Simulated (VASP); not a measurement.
Input of a VASP 6.6.1 run:

INCAR

```
SYSTEM = Sb
  PREC = Accurate
  ENCUT = 500
  EDIFF = 1E-6
  ISMEAR = -1
  SIGMA = 0.1
  LREAL = .False.
  LASPH = .True.
  NELM = 120
  ALGO = Normal
  ISIF = 2
  LWAVE = .False.
  LCHARG = .True.
  GGA = PS
  LELF = .True.
  LVHAR = .True.
  NBANDS = 12
  GGA_COMPAT = .False.
```

Contents of KPOINTS:

```
Automatic mesh
0
Gamma
  7 5 5
  0 0 0
```

POSCAR

```
Sb
1.0
    3.1224020000      0.0000000000      0.0000000000
    0.0000000000      4.3475180000      0.0000000000
   -0.0389150000      0.0000000000      4.4058520000
Sb
2
Direct
    0.9886110000      0.7500000000      0.7588340000
    0.0113890000      0.2500000000      0.2411660000
```

Potentials or basis: VASP PAW PBE potentials, release 64 (Sb).

The run is started by

```console
$ cat potpaw_PBE.64/Sb/POTCAR > POTCAR
$ mpirun -np 1 vasp_std > vasp.out
```

(1) What does it give for the largest force?

(2) Estimate the pressure.

## Answers

(1) 0.103 eV/Å.

(2) -2.2 GPa.

Caveat: the PAW data sets were made with another functional, which shifts forces and pressure a little.

Timing: the PBEsol single point behind this (2 atoms in its input) took 20 s (wall time) on one MPI rank of Intel Xeon 8481C. The host was shared, so the time is rough.
